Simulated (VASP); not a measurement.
Write the native input for VASP 6.6.1 that does the following.

* Task: single point
* Functional: PBE
* Potentials or basis: VASP PAW PBE potentials, release 64 (Si, Sb, Au, N)
* Cutoff: 600 eV
* k mesh: 3 × 3 × 2
* Occupations: gaussian, width 0.15 eV
* Spin: no spin polarisation
* Dipole correction: no
* Further INCAR settings: ALGO = Normal; EDIFF = 1e-06; NBANDS = 32

The structure of SiSbAu2N3 lies in POSCAR:

```
SiSbAu2N3
1.0
    5.5972977020     -0.0000000034      0.0000000000
   -2.7986488480      4.8474020042      0.0000000000
    0.0000000000      0.0000000000      7.5915303301
Si Sb Au N
1 1 2 3
Direct
    0.3333333333      0.6666666667      0.5000000000
    0.0000000000      0.0000000000      0.5000000000
    0.3333333333      0.6666666667      0.8307978171
    0.3333333333      0.6666666667      0.1692021829
    0.6397407580      0.9696724088      0.5000000000
    0.0303275912      0.6700683491      0.5000000000
    0.3299316509      0.3602592420      0.5000000000
```

The cell was generated, and may not be a known phase.

One way to write it, as run:

INCAR

```
SYSTEM = SiSbAu2N3
ALGO = Normal
EDIFF = 1E-6
ENCUT = 600
GGA = PE
GGA_COMPAT = .False.
ISIF = 2
ISMEAR = 0
LASPH = .True.
LCHARG = .False.
LREAL = .False.
LWAVE = .False.
NBANDS = 32
NELM = 120
PREC = Accurate
SIGMA = 0.15
```

KPOINTS

```
k-points
0
Gamma
  3 3 2
  0 0 0
```

Potentials or basis: VASP PAW PBE potentials, release 64 (Si, Sb, Au, N).

Run with:

```sh
$ cat potpaw_PBE.64/Si/POTCAR potpaw_PBE.64/Sb/POTCAR potpaw_PBE.64/Au/POTCAR potpaw_PBE.64/N/POTCAR > POTCAR
$ mpirun -np 1 vasp_std > vasp.out
```

It gave:

| Item | Value |
| --- | --- |
| Pressure | 0.5 GPa |
| Largest force | 0.238 eV/Å |
| Band gap on the k mesh | 0.23 eV (least direct gap 0.65 eV) |

Caveat: the k points lie up to 0.43 Å⁻¹ apart; spin-orbit coupling is left out, which moves the levels of the heavy elements.

It took 82 s on 1 thread of Intel Xeon 8481C (shared host), peak memory 0.4 GiB.
